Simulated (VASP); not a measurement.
Runs of VASP 6.6.1 on Y. The structure is that of space group P6_3/mmc (No. 194), or close to it. The cells are those of the table. 

```tsv
cell	further INCAR settings	gap on the mesh (eV)	pressure (GPa)
a = 3.933, b = 3.933, c = 4.953 Å, angles 90.0, 90.0, 120.0°, 2 atoms	ALGO = Fast; EDIFF = 1e-07; NBANDS = 18	none	(a)
a = 3.702, b = 3.702, c = 5.593 Å, angles 90.0, 90.0, 120.0°, 2 atoms	ALGO = Fast; EDIFF = 1e-06; NBANDS = 18	none	-2.3
a = 3.855, b = 3.855, c = 5.157 Å, angles 90.0, 90.0, 120.0°, 2 atoms	ALGO = Fast; EDIFF = 1e-06; NBANDS = 18	none	-2.1
a = 3.593, b = 3.593, c = 5.937 Å, angles 90.0, 90.0, 120.0°, 2 atoms	ALGO = Fast; EDIFF = 1e-06; NBANDS = 18	none	-2.3
a = 3.537, b = 3.537, c = 6.124 Å, angles 90.0, 90.0, 120.0°, 2 atoms	ALGO = Fast; EDIFF = 1e-06; NBANDS = 18	none	-2.3
a = 3.754, b = 3.754, c = 5.437 Å, angles 90.0, 90.0, 120.0°, 2 atoms	ALGO = Fast; EDIFF = 1e-06; NBANDS = 18	none	-2.3
a = 3.436, b = 3.436, c = 6.490 Å, angles 90.0, 90.0, 120.0°, 2 atoms	ALGO = Fast; EDIFF = 1e-06; NBANDS = 18	none	-2.0
```

Alike in all rows: task single point; level PBEsol; potentials or basis VASP PAW PBE potentials, release 64 (Y_sv); no spin polarisation; k mesh 18 × 18 × 10; cutoff (eV) 520; smearing gaussian 0.15 eV.

Question: Estimate the missing entries.

Answer: (a) -1.9.

Caveats: the PAW data sets were made with another functional, which shifts forces and pressure a little; the stress differs along the axes, from -5 to 5 GPa (at least some runs); the stress differs along the axes, from -5 to 3 GPa (at least some runs); the stress differs along the axes, from -6 to -1 GPa (at least some runs); the stress differs along the axes, from -8 to 1 GPa (at least some runs).

A k mesh can miss the band edges, and the runs leave out spin-orbit coupling on Y.

A gap of «none» marks levels without a gap at the run's occupations.

Time and hardware: 7 timed runs behind this (PBEsol single point; inputs of 2 atoms) took 6.8 to 10 min of wall time each (median 7.5 min), on one MPI rank of AMD EPYC 7R43 (Zen 3). Launch command: `mpirun -np 1 vasp_std > vasp.out`. The hosts were shared with other jobs.
